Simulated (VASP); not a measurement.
# LaAl2SnRu2 (P4/mmm) in VASP: single point with r2SCAN

Aim: the single point of LaAl2SnRu2 with r2SCAN.

Program: VASP 6.6.1. These are calculated values, not measurements. Logs are shortened: lines on timing, memory, paths and dates and some standing lists are left out, and cuts for length are marked.

## Step 1: The cell of the first run

It takes space group P4/mmm (No. 123, tetragonal). The conventional cell has a = 4.550 Å, b = 4.550 Å, c = 6.118 Å, α = 90.00°, β = 90.00°, γ = 90.00°. La (site symmetry 4/mmm) has 2 Sn at 3.06 Å and 8 Al at 3.55 Å and 8 Ru at 3.81 Å within 4.0 Å. Sn (site symmetry 4/mmm) has 4 Ru at 2.28 Å and 2 La at 3.06 Å within 3.1 Å. Al (site symmetry 4mm) has 4 Ru at 2.75 Å and 2 Al at 3.01 to 3.10 Å and 4 La at 3.55 Å and 4 Sn at 3.57 Å within 3.6 Å. Within 3.0 Å of Ru (site symmetry mmm) lie 2 Sn at 2.28 Å and 4 Al at 2.75 Å.

## Step 2: Single point, r2SCAN

File POSCAR:

```
LaAl2SnRu2
1.0
    4.5502420000      0.0000000000      0.0000000000
    0.0000000000      4.5502420000      0.0000000000
    0.0000000000      0.0000000000      6.1181060000
La Sn Al Ru
1 1 2 2
Direct
    0.0000000000      0.0000000000      0.5000000000
    0.0000000000      0.0000000000      0.0000000000
    0.5000000000      0.5000000000      0.2537000000
    0.5000000000      0.5000000000      0.7463000000
    0.0000000000      0.5000000000      0.0000000000
    0.5000000000      0.0000000000      0.0000000000
```

File INCAR.step1:

```
PREC = Accurate
ENCUT = 620
ISMEAR = -1
SIGMA = 0.1
LREAL = F
LASPH = T
NELM = 200
NBANDS = 40
GGA = PE
ALGO = Normal
EDIFF = 1E-5
LWAVE = T
LCHARG = F
GGA_COMPAT = F
LMAXMIX = 6
```

File INCAR.step2:

```
PREC = Accurate
ENCUT = 620
EDIFF = 1E-6
ISMEAR = -1
SIGMA = 0.1
LREAL = F
LASPH = T
NELM = 200
ALGO = Normal
ISIF = 2
LWAVE = F
LCHARG = F
METAGGA = R2SCAN
LMIXTAU = T
NBANDS = 40
ISTART = 1
GGA_COMPAT = F
LMAXMIX = 6
```

File KPOINTS:

```
Automatic mesh
0
Gamma
  6 6 4
```

Potentials or basis: VASP PAW PBE potentials, release 64 (La, Sn_d, Al, Ru_sv).

Command:

```bash
> cat potpaw_PBE.64/La/POTCAR potpaw_PBE.64/Sn_d/POTCAR potpaw_PBE.64/Al/POTCAR potpaw_PBE.64/Ru_sv/POTCAR > POTCAR
> cp INCAR.step1 INCAR
> mpirun -np 1 vasp_std > vasp.out
> cp INCAR.step2 INCAR
> mpirun -np 1 vasp_std > vasp.out
```

OUTCAR:

```text
PREC = Accurate
   ENCUT = 620
   EDIFF = 1E-6
   ISMEAR = -1
   LREAL = F
   LASPH = T
   NELM = 200
   ISIF = 2
   METAGGA = R2SCAN
   ISTART = 1

 ion  position               nearest neighbor table
   1  0.000  0.000  0.500-   2 3.06   2 3.06
   2  0.000  0.000  0.000-   5 2.28   6 2.28   5 2.28   6 2.28   1 3.06   1 3.06
   3  0.500  0.500  0.254-   5 2.75   6 2.75   6 2.75   5 2.75   4 3.01   4 3.10
   4  0.500  0.500  0.746-   5 2.75   6 2.75   6 2.75   5 2.75   3 3.01   3 3.10
   5  0.000  0.500  0.000-   2 2.28   2 2.28   4 2.75   3 2.75   3 2.75   4 2.75
   6  0.500  0.000  0.000-   2 2.28   2 2.28   4 2.75   3 2.75   4 2.75   3 2.75

  LATTYP: Found a simple tetragonal cell.
 ALAT       =     4.5502420000
 C/A-ratio  =     1.3445671681

  Lattice vectors:

 A1 = (   4.5502420000,   0.0000000000,   0.0000000000)
 A2 = (   0.0000000000,   4.5502420000,   0.0000000000)
 A3 = (   0.0000000000,   0.0000000000,   6.1181060000)

Analysis of symmetry for initial positions (statically):
=====================================================================
 Subroutine PRICEL returns:
 Original cell was already a primitive cell.

 Routine SETGRP: Setting up the symmetry group for a
 simple tetragonal supercell.

 Subroutine GETGRP returns: Found 16 space group operations
 (whereof 16 operations were pure point group operations)
 out of a pool of 16 trial point group operations.

The static configuration has the point symmetry D_4h.

Analysis of symmetry for dynamics (positions and initial velocities):
=====================================================================
 Subroutine PRICEL returns:
 Original cell was already a primitive cell.

 Routine SETGRP: Setting up the symmetry group for a
 simple tetragonal supercell.

 Subroutine GETGRP returns: Found 16 space group operations
 (whereof 16 operations were pure point group operations)
 out of a pool of 16 trial point group operations.

The dynamic configuration has the point symmetry D_4h.

 Subroutine INISYM returns: Found 16 space group operations
 (whereof 16 operations are pure point group operations),
 and found     1 'primitive' translations

----------------------------------------------------------------------------------------

                                     Primitive cell

  volume of cell :     126.6736

  direct lattice vectors                    reciprocal lattice vectors
     4.550242000  0.000000000  0.000000000     0.219768531  0.000000000  0.000000000
     0.000000000  4.550242000  0.000000000     0.000000000  0.219768531  0.000000000
     0.000000000  0.000000000  6.118106000     0.000000000  0.000000000  0.163449277

  length of vectors
     4.550242000  4.550242000  6.118106000     0.219768531  0.219768531  0.163449277

  position of ions in fractional coordinates (direct lattice)
     0.000000000  0.000000000  0.500000000
     0.000000000  0.000000000  0.000000000
     0.500000000  0.500000000  0.253700000
     0.500000000  0.500000000  0.746300000
     0.000000000  0.500000000  0.000000000
     0.500000000  0.000000000  0.000000000

  ion indices of the primitive-cell ions
   primitive index   ion index
                 1           1
                 2           2
                 3           3
                 4           4
                 5           5
                 6           6

----------------------------------------------------------------------------------------

 KPOINTS: Automatic mesh

Automatic generation of k-mesh.
 Grid dimensions read from file:
 generate k-points for:    6    6    4

 Generating k-lattice:

  Cartesian coordinates                     Fractional coordinates (reciprocal lattice)
     0.036628088  0.000000000  0.000000000     0.166666667  0.000000000  0.000000000
     0.000000000  0.036628088  0.000000000     0.000000000  0.166666667  0.000000000
     0.000000000  0.000000000  0.040862319     0.000000000  0.000000000  0.250000000

  Length of vectors
     0.036628088  0.036628088  0.040862319

  Shift w.r.t. Gamma in fractional coordinates (k-lattice)
     0.000000000  0.000000000  0.000000000

 Subroutine IBZKPT returns following result:
 ===========================================

 Found     30 irreducible k-points:

 Following reciprocal coordinates:
            Coordinates               Weight
  0.000000  0.000000  0.000000      1.000000
  0.166667  0.000000  0.000000      4.000000
  0.333333  0.000000  0.000000      4.000000
  0.500000  0.000000  0.000000      2.000000
  0.166667  0.166667  0.000000      4.000000
  0.333333  0.166667  0.000000      8.000000
[... 16 lines left out ...]
  0.333333  0.000000  0.500000      4.000000
  0.500000  0.000000  0.500000      2.000000
 [... further k-points ...]
   k-points           NKPTS =     30   k-points in BZ     NKDIM =     30   number of bands    NBANDS=     40
   number of dos      NEDOS =    301   number of ions     NIONS =      6
   total plane-waves  NPLWV =  80000
   dimension x,y,z NGX =    40 NGY =   40 NGZ =   50
   dimension x,y,z NGXF=    80 NGYF=   80 NGZF=  100
   ions per type =               1   1   2   2
   NGX,Y,Z   is equivalent  to a cutoff of  14.61, 14.61, 13.59 a.u.
   NGXF,Y,Z  is equivalent  to a cutoff of  29.23, 29.23, 27.17 a.u.
 SYSTEM =  unknown system
   PREC   = accura    normal or accurate (medium, high low for compatibility)
   ISTART =      1    job   : 0-new  1-cont  2-samecut
   ICHARG =      0    charge: 1-file 2-atom 10-const
   ISPIN  =      1    spin polarized calculation?
   LNONCOLLINEAR =      F non collinear calculations
   LSORBIT =      F    spin-orbit coupling
   LASPH  =      T    aspherical Exc in radial PAW
   ENCUT  =  620.0 eV  45.57 Ry    6.75 a.u.   9.24  9.24 12.42*2*pi/ulx,y,z
   NELM   =    200;   NELMIN=  2; NELMDL=  0     # of ELM steps
   EDIFF  = 0.1E-05   stopping-criterion for ELM
   LREAL  =      F    real-space projection
   EDIFFG = 0.1E-04   stopping-criterion for IOM
   NSW    =      0    number of steps for IOM
   IBRION =     -1    ionic relax: 0-MD 1-quasi-New 2-CG
   NFREE  =      0    steps in history (QN), initial steepest desc. (CG)
   ISIF   =      2    stress and relaxation
   ISYM   =      2    0-nonsym 1-usesym 2-fastsym
   POTIM  = 0.5000    time-step for ionic-motion
   TEBEG  =    0.0;   TEEND  =   0.0 temperature during run
   PSTRESS=    0.0 pullay stress
   NELECT =      63.0000    total number of electrons
   NUPDOWN=      -1.0000    fix difference up-down
   EMIN   =  10.00;   EMAX   =-10.00  energy-range for DOS
   EFERMI =   0.00;   METHOD = LEGACY
   ISMEAR =    -1;   SIGMA  =   0.10  broadening in eV -4-tet -1-fermi 0-gaus
   EFERMI_NEDOS =   21; number of points for ismear=-14 and -15
   IALGO  =     38    algorithm
   IMIX   =      4    mixing-type and parameters
     AMIX     =   0.40;   BMIX     =  1.00
     AMIX_MAG =   1.60;   BMIX_MAG =  1.00
  volume/ion in A,a.u.               =      21.11       142.47
  Fermi-wavevector in a.u.,A,eV,Ry     =   1.297059  2.451086 22.889920  1.682362
  Thomas-Fermi vector in A             =   2.428476
   LORBIT       =      0    0 simple, 1 ext, 2 COOP (PROOUT), +10 PAW based schemes
   METAGGA = R2SCAN    functional components
   LHFCALC =     F    Hartree Fock is set to
   AEXX    =    0.0000 exact exchange contribution
   IVDW    =     0    specifies the selected vdW correction
   LEPSILON=     F    determine dielectric tensor
   LRPA    =     F    only Hartree local field effects (RPA)
 non-spin polarized calculation
  energy-cutoff  :      620.00
  volume of cell :      126.67
 maximum number of plane-waves:      4462
 NGX is ok and might be reduce to    40

 number of electron      63.0000003 magnetization

 Free energy of the ion-electron system (eV)
  ---------------------------------------------------
  ext. energy  EPLUGINS =         0.00000000
  ---------------------------------------------------
  free energy    TOTEN  =      -117.58619919 eV

  energy without entropy =     -117.47188334  energy(sigma->0) =     -117.52904126

 E-fermi :   9.1258     XC(G=0): -11.5683

 val. band max:        9.0633465360   @ k =   0.1667   0.1667   0.5000
 cond. band min:       9.1306891477   @ k =   0.3333   0.0000   0.5000
 fundamental gap:      0.0673426116
 Fermi energy:         9.1258381052

 k-point     1 :       0.0000    0.0000    0.0000
  band No.  band energies     occupation
      1     -65.3942      2.00000
      2     -65.3805      2.00000
      3     -35.1787      2.00000
      4     -35.1787      2.00000
      5     -34.6294      2.00000
      6     -34.6294      2.00000
[... 32 lines left out ...]
     39      11.1918      0.00000
     40      11.1918      0.00000

 k-point     2 :       0.1667    0.0000    0.0000
  band No.  band energies     occupation
      1     -65.3930      2.00000
      2     -65.3811      2.00000
      3     -35.1910      2.00000
      4     -35.1776      2.00000
      5     -34.6311      2.00000
      6     -34.6310      2.00000
[... 32 lines left out ...]
     39      11.1975      0.00000
     40      11.2146      0.00000

 k-point     3 :       0.3333    0.0000    0.0000
  band No.  band energies     occupation
      1     -65.3900      2.00000
      2     -65.3830      2.00000
      3     -35.2155      2.00000
      4     -35.1754      2.00000
      5     -34.6343      2.00000
      6     -34.6342      2.00000
[... 32 lines left out ...]
     39      11.1386      0.00000
     40      11.2348      0.00000

 k-point     4 :       0.5000    0.0000    0.0000
  band No.  band energies     occupation
      1     -65.3873      2.00000
      2     -65.3851      2.00000
      3     -35.2278      2.00000
      4     -35.1743      2.00000
      5     -34.6359      2.00000
      6     -34.6357      2.00000
[... 32 lines left out ...]
     39      11.1222      0.00000
     40      11.2318      0.00000
[... 772 lines left out ...]
     39      11.0584      0.00000
     40      11.0927      0.00000

 k-point    23 :       0.3333    0.0000    0.5000
  band No.  band energies     occupation
      1     -65.3900      2.00000
      2     -65.3830      2.00000
      3     -35.2155      2.00000
      4     -35.1754      2.00000
      5     -34.6343      2.00000
      6     -34.6342      2.00000
[... 32 lines left out ...]
     39      11.0790      0.00000
     40      11.0856      0.00000

 k-point    24 :       0.5000    0.0000    0.5000
  band No.  band energies     occupation
      1     -65.3873      2.00000
      2     -65.3851      2.00000
      3     -35.2278      2.00000
      4     -35.1743      2.00000
      5     -34.6359      2.00000
      6     -34.6357      2.00000
[... 32 lines left out ...]
     39      11.0805      0.00000
     40      11.0979      0.00000

 [... further k-points ...]
[... 5 lines left out ...]
  --------------------------------------------------------------------------------------
  -------------------------------------------------------------------------------------
  Total       14.0833133     14.0833133     -2.5416886      0.0000000      0.0000000     -0.0000000
  in kB      178.1268694    178.1268694    -32.1474801      0.0000000      0.0000000     -0.0000000
  external PRESSURE =     108.0354196 kB  Pullay stress =       0.0000000 kB

 VOLUME and BASIS-vectors are now :
 -----------------------------------------------------------------------------
  energy-cutoff  :      620.00
  volume of cell :      126.67
      direct lattice vectors                 reciprocal lattice vectors
     4.550242000  0.000000000  0.000000000     0.219768531  0.000000000  0.000000000
     0.000000000  4.550242000  0.000000000     0.000000000  0.219768531  0.000000000
     0.000000000  0.000000000  6.118106000     0.000000000  0.000000000  0.163449277

 POSITION                                       TOTAL-FORCE (eV/Angst)
 -----------------------------------------------------------------------------------
      0.00000      0.00000      3.05905        -0.000000      0.000000      0.000000
      0.00000      0.00000      0.00000        -0.000000      0.000000      0.000000
      2.27512      2.27512      1.55216         0.000000     -0.000000     -0.646515
      2.27512      2.27512      4.56594        -0.000000     -0.000000      0.646515
      0.00000      2.27512      0.00000        -0.000000      0.000000      0.000000
      2.27512      0.00000      0.00000        -0.000000      0.000000      0.000000
 -----------------------------------------------------------------------------------
    total drift:                                0.000000     -0.000000     -0.000000

  FREE ENERGIE OF THE ION-ELECTRON SYSTEM (eV)
  ---------------------------------------------------
  free  energy   TOTEN  =      -117.5861991868 eV

  energy  without entropy=     -117.4718833420  energy(sigma->0) =     -117.52904126
```

Run time: 53 min. Hardware: 1 thread of Intel Xeon Platinum 8259CL at 2.50GHz (Skylake/Cascade Lake), shared host; peak memory 0.47 GiB.

What came out:

```yaml
Free_energy: -117.5862 eV
Pressure: 10.8 GPa
Largest_force: 0.647 eV/Å
Band_gap_on_the_k_mesh: zero (an odd number of electrons rules out a gap without spin polarisation)
```

Forces in eV/Å, atoms in the order of the input:
```
La   0.000  0.000  0.000
Sn   0.000  0.000  0.000
Al   0.000  0.000 -0.647
Al   0.000  0.000  0.647
Ru   0.000  0.000  0.000
Ru   0.000  0.000  0.000
```

Stress tensor (GPa, compression positive):
```
17.81  0.00  0.00
 0.00 17.81  0.00
 0.00  0.00 -3.21
```

Caveat: the stress differs along the axes, from -3 to 18 GPa; the PAW data sets were made with another functional, which shifts forces and pressure a little; spin-orbit coupling is left out, which moves the levels of the heavy elements.

The gap in the log of VASP goes by the Fermi energy; the results here count the filled bands.